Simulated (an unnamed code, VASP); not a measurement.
Mg2C3: VASP beside the unnamed code

```
Mg C
1.0
     0.00000    4.58237    2.49511
     2.43628    0.00000    2.49511
     2.43628    4.58237    0.00000
Mg C
2 3
Direct
  0.06296 0.76328 0.23672
  0.76328 0.06296 0.93704
  0.26083 0.26083 0.73917
  0.36838 0.57482 0.42518
  0.57482 0.36838 0.63162
```

Alike in both runs: task relaxation of cell and atoms; functional PBE; k mesh 12 × 12 × 12; occupations gaussian, width 0.1 eV; no spin polarisation.

```csv
,VASP,unnamed code
version,VASP 6.6.1,unnamed code
potentials or method,"VASP PAW PBE potentials, release 64 (Mg, C)","scalar-relativistic, plane waves, PAW"
plane-wave cutoff (eV),600,420
valence electrons in the cell,16,32
```

```tsv
	VASP	unnamed code	unnamed code less VASP
gap on the k mesh at the Fermi level, each at its own relaxed structure (eV)	none	none	-
relaxed volume (Å³/atom)	11.10	11.14	+0.042
relaxed length of the cell vector where the two differ most in proportion (Å)	3.482	3.487	+0.0048
```

A gap of «none» marks a metal or a gap that the smearing closes. VASP's potentials hold 16 valence electrons a cell and the unnamed code's 32, so a difference there can come from the potentials and not from the codes.

Run times:

|  | VASP | unnamed code |
| --- | --- | --- |
| wall time | not given | 57 s |
| run on | 1 core | 1 thread |
| processor | Intel Xeon Platinum 8488C (Sapphire Rapids) | Intel Xeon Platinum 8375C (Ice Lake) |
| launch command | `mpirun -np 1 vasp_std > vasp.out` | `dft run input.yaml --threads 1 --pin off --max-ram 2560MiB --backend cpu --events-out ev --progress --plain --runs-dir out` |

Each run was timed once on a shared host, so it is rough. The unnamed code's time covers its whole relaxation, of 2 steps. The unnamed code was a development build.
